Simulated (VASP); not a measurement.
# MnPt2 in VASP: further runs, part 2 of 2

VASP 6.6.1. The steps go on from the part before.

### Step 5. Relaxation of cell and atoms, PBEsol, collinear spin, ferromagnetic start, target pressure 30 GPa, at which the enthalpy is minimised

Input file INCAR:

```
SYSTEM = MnPt2
PREC     = Accurate       ! precision mode
ENCUT    = 600            ! plane-wave cutoff, eV
EDIFF    = 1E-7           ! SCF threshold, eV
ISMEAR   = -1             ! smearing method
SIGMA    = 0.05           ! smearing width, eV
LREAL    = .False.        ! projectors in reciprocal space
LASPH    = .True.         ! aspherical terms in the spheres
NELM     = 150            ! most SCF steps
ALGO     = Fast           ! electronic algorithm
ISIF     = 3              ! what is computed and relaxed
LWAVE    = .False.        ! write WAVECAR
LCHARG   = .False.        ! write CHGCAR
ISPIN    = 2              ! spin polarisation
MAGMOM   = 0 0 4          ! initial moments
LORBIT   = 11             ! projections on sites
LMAXMIX  = 4              ! l up to which the mixer works
GGA      = PS             ! functional
IBRION   = 2              ! ionic algorithm
NSW      = 60             ! ionic steps
EDIFFG   = -0.01          ! ionic threshold
PSTRESS  = 300.0
```

Input file KPOINTS:

```
Automatic mesh
0
Gamma
  11 11 4
  0 0 0
```

Input file POSCAR:

```
MnPt2
1.0
    2.8584044518      0.0000000000      0.0000000000
   -1.4292022259      2.4754508696      0.0000000000
    0.0000000000      0.0000000000      6.5325040000
Pt Mn
2 1
Direct
    0.6666666667      0.3333333333      0.3162060000
    0.3333333333      0.6666666667      0.6837940000
    0.0000000000      0.0000000000      0.0000000000
```

Potentials or basis: VASP PAW PBE potentials, release 64 (Pt, Mn_pv).

The run is started by

```bash
$ cat potpaw_PBE.64/Pt/POTCAR potpaw_PBE.64/Mn_pv/POTCAR > POTCAR
$ mpirun -np 1 vasp_std > vasp.out
```

Run time: 21 min. Hardware: 1 thread of Intel Xeon Platinum 8259CL at 2.50GHz (Skylake/Cascade Lake), shared host; peak memory 0.3 GiB.

The run converged. Its results:

| Property | Result |
| --- | --- |
| Free energy | -23.4473 eV |
| Relaxed volume | 12.51 Å³/atom |
| Relaxed cell | a = 2.618 Å, b = 2.618 Å, c = 6.323 Å, α = 90.00°, β = 90.00°, γ = 120.00° |
| Space group after relaxing (to 0.1 Å) | P-3m1 (No. 164) |
| Energy change on relaxing (the run minimises the enthalpy) | +169.1 meV/atom |
| Ionic steps | 12 |
| Pressure after relaxing | 30.1 GPa |
| Largest force after relaxing | 0.009 eV/Å |
| Net moment | 0.00 μB per cell |
| Valence electrons inside the program's atomic spheres | Pt 9.73; Mn 11.93 |

Forces in eV/Å, atoms in the order of the input:
```
Pt   0.000  0.000 -0.009
Pt   0.000  0.000  0.009
Mn   0.000  0.000  0.000
```

Stress tensor (GPa, compression positive):
```
30.11  0.00  0.00
 0.00 30.11  0.00
 0.00  0.00 30.00
```

Step by step:
```
step  energy change (eV)  largest force (eV/Å)  pressure (GPa)  volume (Å³)
   1              0.0000                0.0388           -9.24        46.22
   2             14.1609                0.5541          454.57        25.29
   3              0.3614                0.0535           12.04        39.36
   4              0.4649                0.0005           21.77        38.35
   5              0.5957                0.0436           30.71        37.54
   6              0.7182                0.1491           40.89        36.71
   7              0.6017                0.0539           35.47        37.08
   8              0.3247                0.1469           16.37        38.83
   9              0.5036                0.0761           29.79        37.56
  10              0.5054                0.0755           29.87        37.55
  11              0.5075                0.0047           30.08        37.54
  12              0.5074                0.0086           30.07        37.54
```

Final structure:
```
Pt Mn
1.0
     2.61831    0.00000    0.00000
    -1.30915    2.26752    0.00000
     0.00000    0.00000    6.32256
Pt Mn
2 1
Direct
  0.66667 0.33333 0.31599
  0.33333 0.66667 0.68401
  0.00000 0.00000 0.00000
```

Levels at points of the mesh, in eV from the Fermi level:
Spin up:
| k point | band 14 | band 15 | band 16 | band 17 | band 18 | band 19 | band 20 | band 21 |
| --- | --- | --- | --- | --- | --- | --- | --- | --- |
| (0.00, 0.00, 0.00) | -2.80 | -1.73 | -1.37 | -1.37 | -0.54 | -0.54 | 0.41 | 0.41 |
| (0.00, 0.00, 0.50) | -2.20 | -2.20 | -2.12 | -0.59 | -0.51 | -0.51 | 0.79 | 0.79 |
Spin down:
```csv
k point,band 15,band 16,band 17,band 18,band 19,band 20
"(0.00, 0.00, 0.00)",-1.73,-1.37,-1.37,-0.54,-0.54,0.41
"(0.00, 0.00, 0.50)",-2.20,-2.12,-0.59,-0.51,-0.51,0.79
```

Caveat: the cell is relaxed towards a set pressure, so the run minimises the enthalpy, not the energy; the volume moved by over 15 % at a fixed basis, so the end points are rough; the moments typed at the start vanished in this run; the PAW data sets were made with another functional, which shifts forces and pressure a little; spin-orbit coupling is left out, which moves the levels of the heavy elements.

### Step 6. Single point, PBEsol, collinear spin, ferromagnetic start (atoms moved at random)

Input file INCAR:

```
SYSTEM = MnPt2
  ALGO = Fast
  EDIFF = 1E-7
  ENCUT = 520
  GGA = PS
  ISIF = 2
  ISMEAR = -1
  ISPIN = 2
  LASPH = .True.
  LCHARG = .False.
  LMAXMIX = 4
  LORBIT = 11
  LREAL = .False.
  LWAVE = .False.
  MAGMOM = 0 0 4
  NBANDS = 28
  NELM = 150
  PREC = Accurate
  SIGMA = 0.05
```

Input file KPOINTS:

```
k-points
0
Gamma
  11 11 4
  0 0 0
```

Input file POSCAR:

```
MnPt2
1.0
    2.8584044518      0.0000000000      0.0000000000
   -1.4292022259      2.4754508696      0.0000000000
    0.0000000000      0.0000000000      6.5325040000
Pt Mn
2 1
Direct
    0.6685090000      0.3498850000      0.3152190000
    0.3449330000      0.6679780000      0.6807050000
   -0.0308400000     -0.0276150000     -0.0058460000
```

Potentials or basis: VASP PAW PBE potentials, release 64 (Pt, Mn_pv).

The run is started by

```bash
$ cat potpaw_PBE.64/Pt/POTCAR potpaw_PBE.64/Mn_pv/POTCAR > POTCAR
$ mpirun -np 1 vasp_std > vasp.out
```

Wall time 22 min (1 thread of Oxide Virtual Turin-like, shared host); peak memory 0.51 GiB.

The run converged. Its results:

```
Free energy                                           : -23.9344 eV
Pressure                                              : -9.1 GPa
Largest force                                         : 0.409 eV/Å
Net moment                                            : 4.53 μB per cell
Site moments                                          : Pt +0.29, +0.30; Mn +3.74 μB
Valence electrons inside the program's atomic spheres : Pt 9.20, 9.23; Mn 11.55
```

Forces in eV/Å, atoms in the order of the input:
```
Pt  -0.006 -0.155 -0.165
Pt  -0.146 -0.083 -0.130
Mn   0.152  0.239  0.295
```

Stress tensor (GPa, compression positive):
```
-10.23   0.20   0.34
  0.20 -10.21  -0.03
  0.34  -0.03  -6.81
```

Levels at points of the mesh, in eV from the Fermi level:
Spin up:
| k point | band 16 | band 17 | band 18 | band 19 | band 20 | band 21 | band 22 | band 23 |
| --- | --- | --- | --- | --- | --- | --- | --- | --- |
| (0.00, 0.00, 0.00) | -1.63 | -1.58 | -1.08 | -1.00 | -0.86 | -0.74 | 10.11 | 11.02 |
| (0.00, 0.00, 0.50) | -1.84 | -1.66 | -1.53 | -0.15 | -0.14 | 0.18 | 6.05 | 14.28 |
Spin down:
| k point | band 13 | band 14 | band 15 | band 16 | band 17 | band 18 |
| --- | --- | --- | --- | --- | --- | --- |
| (0.00, 0.00, 0.00) | -1.90 | -1.79 | -0.96 | -0.84 | 0.70 | 1.32 |
| (0.00, 0.00, 0.50) | -1.54 | -1.39 | -1.30 | 0.25 | 0.49 | 1.35 |

Caveat: the cell differs from its parent crystal (atoms moved at random); the cell stands under tension; the PAW data sets were made with another functional, which shifts forces and pressure a little; spin-orbit coupling is left out, which moves the levels of the heavy elements.

### Step 7. The runs side by side

| level | potentials or basis | fixed moment (μB) | cell | k mesh | cutoff (eV) | pressure (GPa) | moment (μB) | largest force (eV/Å) |
| --- | --- | --- | --- | --- | --- | --- | --- | --- |
| PBE | VASP PAW PBE potentials, release 64 (Pt_sv_GW, Mn_sv) | 3.0 | as given, atomic positions A | 9 × 9 × 4 | 680 | -6.9 | 3.00 | 0.07 |
| PBE | VASP PAW PBE potentials, release 64 (Pt_sv_GW, Mn_sv) | 4.0 | as given, atomic positions A | 9 × 9 × 4 | 680 | -3.0 | 4.00 | 0.04 |
| PBEsol | VASP PAW PBE potentials, release 64 (Pt, Mn_pv) | - | as given, atomic positions B | 11 × 11 × 4 | 520 | -9.1 | 4.53 | 0.41 |

Alike in all rows: task single point; spin collinear, ferromagnetic start; smearing fermi-dirac 0.05 eV.

Caveats: the cell stands under tension; spin-orbit coupling is left out, which moves the levels of the heavy elements; the total moment is fixed, so each spin has its own Fermi level and the state may be an excited one (at least some runs); the PAW data sets were made with another functional, which shifts forces and pressure a little (at least some runs).

Total energies depend on the potentials used, so only differences within one code and one set of settings carry meaning.
